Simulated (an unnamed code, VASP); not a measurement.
**Two plane-wave programs on In2TeH2**

File INCAR:

```
SYSTEM = In2TeH2
PREC = Accurate
ENCUT = 600
EDIFF = 1E-6
ISMEAR = 0
SIGMA = 0.1
LREAL = .FALSE.
LASPH = .TRUE.
NELM = 100
ALGO = Normal
ISIF = 3
LWAVE = .FALSE.
LCHARG = .FALSE.
GGA = PE
IBRION = 2
NSW = 90
EDIFFG = -0.04
```

The input KPOINTS:

```
regular mesh
0
G
  4 4 6
  0 0 0
```

File POSCAR:

```
In2TeH2
1.0
    1.9707105000     -7.1999969200      0.0000000000
    1.9707105000      7.1999969200      0.0000000000
    0.0000000000      0.0000000000      3.6369934600
In Te H
2 1 2
Direct
    0.3601074800      0.6398925200      0.5000000000
    0.6398925200      0.3601074800      0.5000000000
    0.0000000000      0.0000000000      0.0000000000
    0.1984375900      0.8015624100      0.0000000000
    0.8015624100      0.1984375900      0.0000000000
```

Input for the unnamed code:

```yaml
crystal:
  lattice:
    - [1.9707105, -7.19999692, 0.0]
    - [1.9707105, 7.19999692, 0.0]
    - [0.0, 0.0, 3.63699346]
  atoms:
    - { symbol: In, position: [0.36010748, 0.63989252, 0.5] }
    - { symbol: In, position: [0.63989252, 0.36010748, 0.5] }
    - { symbol: Te, position: [0.0, 0.0, 0.0] }
    - { symbol: H, position: [0.19843759, 0.80156241, 0.0] }
    - { symbol: H, position: [0.80156241, 0.19843759, 0.0] }
basis:
  ecutwfc: 420
kpoints:
  mp_grid: { grid: [4, 4, 6] }
hamiltonian:
  xc: pbe
scf:
  occupations: { method: gaussian, width: 0.1 }
  lower_state_search: "off"
output:
  forces: true
  stress: true
  eigenvalues: true
relax:
  adjacent_minimum: "off"
  f_tol: 0.04
  max_steps: 70
  cell: { stress_tol: 0.4 }
```

Change from the starting cell: species swapped into the Lu2InNi2 type (Cmmm, No. 65).

Alike in both runs: task relaxation of cell and atoms; functional PBE; k mesh 4 × 4 × 6; occupations gaussian, width 0.1 eV; no spin polarisation.

|  | VASP | unnamed code |
| --- | --- | --- |
| version | VASP 6.6.1 | unnamed code |
| potentials or method | VASP PAW PBE potentials, release 64 (In_d, Te, H) | scalar-relativistic, plane waves, PAW |
| plane-wave cutoff (eV) | 600 | 420 |
| valence electrons in the cell | 34 | 44 |

|  | VASP | unnamed code | unnamed code less VASP |
| --- | --- | --- | --- |
| gap on the k mesh at the Fermi level, each at its own relaxed structure (eV) | none | none | - |
| relaxed volume (Å³/atom) | 18.71 | 18.71 | 0.000 |
| relaxed length of the cell vector where the two differ most in proportion (Å) | 3.310 | 3.314 | +0.0034 |

A gap of «none» marks a metal or a gap that the smearing closes. VASP's potentials hold 34 valence electrons a cell and the unnamed code's 44, so a difference there can come from the potentials and not from the codes.

The k mesh is coarse, so the values compare programs but aren't converged. Neither program's run includes spin-orbit coupling.

How long it took:

- unnamed code: 76 s of wall time on 1 thread of an Arm Neoverse V2, started by `dft run input.yaml --threads 1 --pin off --max-ram 2560MiB --backend cpu --events-out ev --progress --plain --runs-dir out`.

Each time is that of a single run on a shared host, so it is rough. The unnamed code's time covers its whole relaxation, of 17 steps. The unnamed code was a development build.
